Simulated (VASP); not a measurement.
# Si2W (m.b) (I4/mmm) in VASP: single point with PBE

Aim: the single point of Si2W (m.b) with PBE.

Program: VASP 6.6.1. These are calculated values, not measurements. Logs are shortened: lines on timing, memory, paths and dates and some standing lists are left out, and cuts for length are marked.

### Step 1. The cell of the first run

Symmetry: I4/mmm, No. 139, tetragonal system. The conventional cell has a = 3.229 Å, b = 3.229 Å, c = 7.868 Å, α = 90.00°, β = 90.00°, γ = 90.00°. Within 3.5 Å of W (site symmetry 4/mmm) lie 10 Si at 2.63 Å and 4 W at 3.23 Å. Within 3.4 Å of Si (site symmetry 4mm) lie 9 Si at 2.60 to 3.23 Å and 5 W at 2.63 Å.

### Step 2. Single point, PBE

INCAR

```
SYSTEM = Si2W
ALGO = Normal
EDIFF = 1E-6
ENCUT = 500
GGA = PE
GGA_COMPAT = .False.
ISIF = 2
ISMEAR = 0
LASPH = .True.
LCHARG = .False.
LREAL = .False.
LWAVE = .False.
NBANDS = 18
NELM = 120
PREC = Accurate
SIGMA = 0.1
```

KPOINTS

```
k-points
0
Gamma
  18 18 18
  0 0 0
```

POSCAR

```
Si2W
1.0
   -1.6146705532      1.6146705532      3.9339078321
    1.6146705532     -1.6146705532      3.9339078321
    1.6146705532      1.6146705532     -3.9339078321
W Si
1 2
Direct
    0.0000000000      0.0000000000      0.0000000000
    0.3345607783      0.3345607783      0.0000000000
    0.6654392217      0.6654392217      0.0000000000
```

Potentials or basis: VASP PAW PBE potentials, release 64 (W_sv, Si).

Command:

```sh
cat potpaw_PBE.64/W_sv/POTCAR potpaw_PBE.64/Si/POTCAR > POTCAR
mpirun -np 1 vasp_std > vasp.out
```

OUTCAR:

```text
SYSTEM = Si2W
   EDIFF = 1E-6
   ENCUT = 500
   GGA = PE
   ISIF = 2
   ISMEAR = 0
   LASPH = .True.
   LREAL = .False.
   NELM = 120
   PREC = Accurate

 ion  position               nearest neighbor table
   1  0.000  0.000  0.000-   3 2.63   2 2.63   3 2.63   2 2.63   3 2.63   2 2.63   2 2.63   3 2.63
                             2 2.63   3 2.63
   2  0.335  0.335  0.000-   3 2.60   1 2.63   1 2.63   1 2.63   1 2.63   1 2.63   3 2.64   3 2.64
                             3 2.64   3 2.64
   3  0.665  0.665  0.000-   2 2.60   1 2.63   1 2.63   1 2.63   1 2.63   1 2.63   2 2.64   2 2.64
                             2 2.64   2 2.64

  LATTYP: Found a body centered tetragonal cell.
 ALAT       =     3.2293411064
 C/A-ratio  =     2.4363532389

  Lattice vectors:

 A1 = (  -1.6146705532,   1.6146705532,   3.9339078321)
 A2 = (   1.6146705532,  -1.6146705532,   3.9339078321)
 A3 = (   1.6146705532,   1.6146705532,  -3.9339078321)

Analysis of symmetry for initial positions (statically):
=====================================================================
 Subroutine PRICEL returns:
 Original cell was already a primitive cell.

 Routine SETGRP: Setting up the symmetry group for a
 body centered tetragonal supercell.

 Subroutine GETGRP returns: Found 16 space group operations
 (whereof 16 operations were pure point group operations)
 out of a pool of 16 trial point group operations.

The static configuration has the point symmetry D_4h.

Analysis of symmetry for dynamics (positions and initial velocities):
=====================================================================
 Subroutine PRICEL returns:
 Original cell was already a primitive cell.

 Routine SETGRP: Setting up the symmetry group for a
 body centered tetragonal supercell.

 Subroutine GETGRP returns: Found 16 space group operations
 (whereof 16 operations were pure point group operations)
 out of a pool of 16 trial point group operations.

The dynamic configuration has the point symmetry D_4h.

 Subroutine INISYM returns: Found 16 space group operations
 (whereof 16 operations are pure point group operations),
 and found     1 'primitive' translations

----------------------------------------------------------------------------------------

                                     Primitive cell

  volume of cell :      41.0253

  direct lattice vectors                    reciprocal lattice vectors
    -1.614670553  1.614670553  3.933907832     0.000000000  0.309660691  0.127100080
     1.614670553 -1.614670553  3.933907832     0.309660691  0.000000000  0.127100080
     1.614670553  1.614670553 -3.933907832     0.309660691  0.309660691  0.000000000

  length of vectors
     4.548620980  4.548620980  4.548620980     0.334730002  0.334730002  0.437926350

  position of ions in fractional coordinates (direct lattice)
     0.000000000  0.000000000  0.000000000
     0.334560778  0.334560778  0.000000000
     0.665439222  0.665439222  0.000000000

  ion indices of the primitive-cell ions
   primitive index   ion index
                 1           1
                 2           2
                 3           3

----------------------------------------------------------------------------------------

 KPOINTS: k-points

Automatic generation of k-mesh.
 Grid dimensions read from file:
 generate k-points for:   18   18   18

 Generating k-lattice:

  Cartesian coordinates                     Fractional coordinates (reciprocal lattice)
     0.000000000  0.017203372  0.007061116     0.055555556 -0.000000000  0.000000000
     0.017203372  0.000000000  0.007061116    -0.000000000  0.055555556  0.000000000
     0.017203372  0.017203372  0.000000000     0.000000000  0.000000000  0.055555556

  Length of vectors
     0.018596111  0.018596111  0.024329242

  Shift w.r.t. Gamma in fractional coordinates (k-lattice)
     0.000000000  0.000000000  0.000000000

 Subroutine IBZKPT returns following result:
 ===========================================

 Found    480 irreducible k-points:

 Following reciprocal coordinates:
            Coordinates               Weight
  0.000000  0.000000  0.000000      1.000000
  0.055556 -0.000000  0.000000      8.000000
  0.111111 -0.000000  0.000000      8.000000
  0.166667  0.000000 -0.000000      8.000000
  0.222222  0.000000 -0.000000      8.000000
  0.277778  0.000000 -0.000000      8.000000
[... 16 lines left out ...]
 -0.277778  0.055556  0.000000     16.000000
 -0.222222  0.055556  0.000000     16.000000
 [... further k-points ...]
   k-points           NKPTS =    480   k-points in BZ     NKDIM =    480   number of bands    NBANDS=     18
   number of dos      NEDOS =    301   number of ions     NIONS =      3
   total plane-waves  NPLWV =  46656
   dimension x,y,z NGX =    36 NGY =   36 NGZ =   36
   dimension x,y,z NGXF=    72 NGYF=   72 NGZF=   72
   ions per type =               1   2
   NGX,Y,Z   is equivalent  to a cutoff of  13.16, 13.16, 13.16 a.u.
   NGXF,Y,Z  is equivalent  to a cutoff of  26.32, 26.32, 26.32 a.u.
 SYSTEM =  Si2W
   PREC   = accura    normal or accurate (medium, high low for compatibility)
   ISTART =      0    job   : 0-new  1-cont  2-samecut
   ICHARG =      2    charge: 1-file 2-atom 10-const
   ISPIN  =      1    spin polarized calculation?
   LNONCOLLINEAR =      F non collinear calculations
   LSORBIT =      F    spin-orbit coupling
   LASPH  =      T    aspherical Exc in radial PAW
   ENCUT  =  500.0 eV  36.75 Ry    6.06 a.u.   8.29  8.29  8.29*2*pi/ulx,y,z
   NELM   =    120;   NELMIN=  2; NELMDL= -5     # of ELM steps
   EDIFF  = 0.1E-05   stopping-criterion for ELM
   LREAL  =      F    real-space projection
   EDIFFG = 0.1E-04   stopping-criterion for IOM
   NSW    =      0    number of steps for IOM
   IBRION =     -1    ionic relax: 0-MD 1-quasi-New 2-CG
   NFREE  =      0    steps in history (QN), initial steepest desc. (CG)
   ISIF   =      2    stress and relaxation
   ISYM   =      2    0-nonsym 1-usesym 2-fastsym
   POTIM  = 0.5000    time-step for ionic-motion
   TEBEG  =    0.0;   TEEND  =   0.0 temperature during run
   PSTRESS=    0.0 pullay stress
   NELECT =      22.0000    total number of electrons
   NUPDOWN=      -1.0000    fix difference up-down
   EMIN   =  10.00;   EMAX   =-10.00  energy-range for DOS
   EFERMI =   0.00;   METHOD = LEGACY
   ISMEAR =     0;   SIGMA  =   0.10  broadening in eV -4-tet -1-fermi 0-gaus
   EFERMI_NEDOS =   21; number of points for ismear=-14 and -15
   IALGO  =     38    algorithm
   IMIX   =      4    mixing-type and parameters
     AMIX     =   0.40;   BMIX     =  1.00
     AMIX_MAG =   1.60;   BMIX_MAG =  1.00
  volume/ion in A,a.u.               =      13.68        92.28
  Fermi-wavevector in a.u.,A,eV,Ry     =   1.330041  2.513413 24.068832  1.769009
  Thomas-Fermi vector in A             =   2.459158
   LORBIT       =      0    0 simple, 1 ext, 2 COOP (PROOUT), +10 PAW based schemes
   GGA     = PE    functional components
   LHFCALC =     F    Hartree Fock is set to
   AEXX    =    0.0000 exact exchange contribution
   IVDW    =     0    specifies the selected vdW correction
   LEPSILON=     F    determine dielectric tensor
   LRPA    =     F    only Hartree local field effects (RPA)
 non-spin polarized calculation
 Gauss-broadening in eV      SIGMA  =   0.10
  energy-cutoff  :      500.00
  volume of cell :       41.03
 maximum number of plane-waves:      1062
 NGX is ok and might be reduce to    36
   NGX = 17   NGY = 17   NGZ = 17

 number of electron      22.0000000 magnetization

 Free energy of the ion-electron system (eV)
  ---------------------------------------------------
  ext. energy  EPLUGINS =         0.00000000
  ---------------------------------------------------
  free energy    TOTEN  =       -24.81569915 eV

  energy without entropy =      -24.81479229  energy(sigma->0) =      -24.81524572

 E-fermi :  11.7545     XC(G=0): -12.4597

 val. band max:       11.7345815555   @ k =  -0.3889   0.5000   0.3333
 cond. band min:      11.7917687320   @ k =  -0.3889  -0.4444   0.3889
 fundamental gap:      0.0571871765
 Fermi energy:        11.7545474021

 k-point     1 :       0.0000    0.0000    0.0000
  band No.  band energies     occupation
      1     -62.1308      2.00000
      2     -26.3777      2.00000
      3     -26.3641      2.00000
      4     -26.3641      2.00000
      5      -2.2048      2.00000
      6       4.9965      2.00000
[... 10 lines left out ...]
     17      17.3494      0.00000
     18      17.3494      0.00000

 k-point     2 :       0.0556   -0.0000    0.0000
  band No.  band energies     occupation
      1     -62.1306      2.00000
      2     -26.3772      2.00000
      3     -26.3704      2.00000
      4     -26.3636      2.00000
      5      -2.1465      2.00000
      6       4.9996      2.00000
[... 10 lines left out ...]
     17      17.3534      0.00000
     18      17.5760      0.00000

 k-point     3 :       0.1111   -0.0000    0.0000
  band No.  band energies     occupation
      1     -62.1300      2.00000
      2     -26.3884      2.00000
      3     -26.3759      2.00000
      4     -26.3619      2.00000
      5      -1.9730      2.00000
      6       4.9996      2.00000
[... 10 lines left out ...]
     17      17.4085      0.00000
     18      18.1311      0.00000

 k-point     4 :       0.1667    0.0000   -0.0000
  band No.  band energies     occupation
      1     -62.1291      2.00000
      2     -26.4159      2.00000
      3     -26.3738      2.00000
      4     -26.3594      2.00000
      5      -1.6879      2.00000
      6       4.9621      2.00000
[... 10 lines left out ...]
     17      17.6871      0.00000
     18      18.8998      0.00000

 k-point     5 :       0.2222    0.0000   -0.0000
  band No.  band energies     occupation
      1     -62.1279      2.00000
      2     -26.4495      2.00000
      3     -26.3713      2.00000
      4     -26.3563      2.00000
      5      -1.2973      2.00000
      6       4.8171      2.00000
[... 10 lines left out ...]
     17      18.2889      0.00000
     18      19.8265      0.00000

 k-point     6 :       0.2778    0.0000   -0.0000
  band No.  band energies     occupation
      1     -62.1267      2.00000
      2     -26.4849      2.00000
      3     -26.3686      2.00000
      4     -26.3531      2.00000
      5      -0.8096      2.00000
      6       4.4856      2.00000
[... 10 lines left out ...]
     17      18.8402      0.00000
     18      20.4771      0.00000

 k-point     7 :       0.3333    0.0000   -0.0000
  band No.  band energies     occupation
      1     -62.1255      2.00000
      2     -26.5180      2.00000
      3     -26.3660      2.00000
      4     -26.3500      2.00000
      5      -0.2355      2.00000
      6       3.9670      2.00000
[... 10 lines left out ...]
     17      18.8385      0.00000
     18      20.4167      0.00000

 k-point     8 :       0.3889    0.0000   -0.0000
  band No.  band energies     occupation
      1     -62.1246      2.00000
      2     -26.5449      2.00000
      3     -26.3639      2.00000
      4     -26.3475      2.00000
      5       0.4116      2.00000
      6       3.3224      2.00000
[... 10 lines left out ...]
     17      18.5903      0.00000
     18      19.3945      0.00000
[... 229 lines left out ...]
     17      18.5415      0.00000
     18      18.6771      0.00000

 k-point    20 :      -0.4444    0.0556    0.0000
  band No.  band energies     occupation
      1     -62.1238      2.00000
      2     -26.5614      2.00000
      3     -26.3617      2.00000
      4     -26.3518      2.00000
      5       1.0599      2.00000
      6       2.7231      2.00000
[... 10 lines left out ...]
     17      18.6453      0.00000
     18      19.1836      0.00000

 k-point    21 :      -0.3889    0.0556    0.0000
  band No.  band energies     occupation
      1     -62.1244      2.00000
      2     -26.5440      2.00000
      3     -26.3629      2.00000
      4     -26.3534      2.00000
      5       0.3628      2.00000
      6       3.4412      2.00000
[... 10 lines left out ...]
     17      18.8042      0.00000
     18      20.0784      0.00000

 k-point    22 :      -0.3333    0.0556    0.0000
  band No.  band energies     occupation
      1     -62.1253      2.00000
      2     -26.5172      2.00000
      3     -26.3648      2.00000
      4     -26.3560      2.00000
      5      -0.2746      2.00000
      6       4.1145      2.00000
[... 10 lines left out ...]
     17      18.9616      0.00000
     18      19.8938      0.00000

 k-point    23 :      -0.2778    0.0556    0.0000
  band No.  band energies     occupation
      1     -62.1265      2.00000
      2     -26.4841      2.00000
      3     -26.3673      2.00000
      4     -26.3591      2.00000
      5      -0.8359      2.00000
      6       4.6990      2.00000
[... 10 lines left out ...]
     17      18.6443      0.00000
     18      19.7583      0.00000

 k-point    24 :      -0.2222    0.0556    0.0000
  band No.  band energies     occupation
      1     -62.1277      2.00000
      2     -26.4487      2.00000
      3     -26.3701      2.00000
      4     -26.3624      2.00000
      5      -1.3084      2.00000
      6       5.0901      2.00000
[... 10 lines left out ...]
     17      17.9548      0.00000
     18      19.8843      0.00000

 [... further k-points ...]

------------------------ aborting loop because EDIFF is reached ----------------------------------------

  FORCE on cell =-STRESS in cart. coord.  units (eV):
  Direction    XX          YY          ZZ          XY          YZ          ZX
  --------------------------------------------------------------------------------------
  -------------------------------------------------------------------------------------
  Total        0.0078195      0.0078195     -0.0143379      0.0000000      0.0000000      0.0000000
  in kB        0.3053790      0.3053790     -0.5599416      0.0000000      0.0000000      0.0000000
  external PRESSURE =       0.0169388 kB  Pullay stress =       0.0000000 kB

 VOLUME and BASIS-vectors are now :
 -----------------------------------------------------------------------------
  energy-cutoff  :      500.00
  volume of cell :       41.03
      direct lattice vectors                 reciprocal lattice vectors
    -1.614670553  1.614670553  3.933907832     0.000000000  0.309660691  0.127100080
     1.614670553 -1.614670553  3.933907832     0.309660691  0.000000000  0.127100080
     1.614670553  1.614670553 -3.933907832     0.309660691  0.309660691  0.000000000

 POSITION                                       TOTAL-FORCE (eV/Angst)
 -----------------------------------------------------------------------------------
      0.00000      0.00000      0.00000        -0.000000     -0.000000      0.000000
      0.00000      0.00000      2.63226         0.000000      0.000000     -0.001073
      0.00000      0.00000      5.23555        -0.000000     -0.000000      0.001073
 -----------------------------------------------------------------------------------
    total drift:                               -0.000000      0.000000     -0.000000

  FREE ENERGIE OF THE ION-ELECTRON SYSTEM (eV)
  ---------------------------------------------------
  free  energy   TOTEN  =       -24.8156991522 eV

  energy  without entropy=      -24.8147922917  energy(sigma->0) =      -24.81524572
```

Wall time 12 min (1 thread of AMD EPYC 7R13, shared host); peak memory 0.42 GiB.

Results:

| Item | Value |
| --- | --- |
| Free energy | -24.8157 eV |
| Pressure | 0.0 GPa |
| Band gap on the k mesh | zero (band 11 reaches 12.49 eV, above the bottom of band 12 at 11.24 eV) |

Stress tensor (GPa, compression positive):
```
 0.03  0.00  0.00
 0.00  0.03  0.00
 0.00  0.00 -0.06
```

Levels at points of the mesh, in eV from the Fermi level:
```tsv
k point	band 7	band 8	band 9	band 10	band 11	band 12	band 13	band 14	band 15	band 16
(0.00, 0.00, 0.00)	-3.76	-3.25	-2.81	-2.81	0.60	2.65	2.98	3.03	3.03	4.55
(0.50, 0.00, 0.00)	-5.68	-4.81	-2.75	-2.71	-0.42	2.65	2.75	3.90	4.31	5.07
(0.50, 0.50, 0.00)	-5.94	-5.51	-4.96	-3.19	-1.76	2.73	2.91	3.06	3.85	4.31
(0.50, 0.50, 0.50)	-3.76	-2.54	-0.85	-0.85	-0.49	-0.49	0.78	4.44	4.72	6.14
```

Caveat: spin-orbit coupling is left out, which moves the levels of the heavy elements.
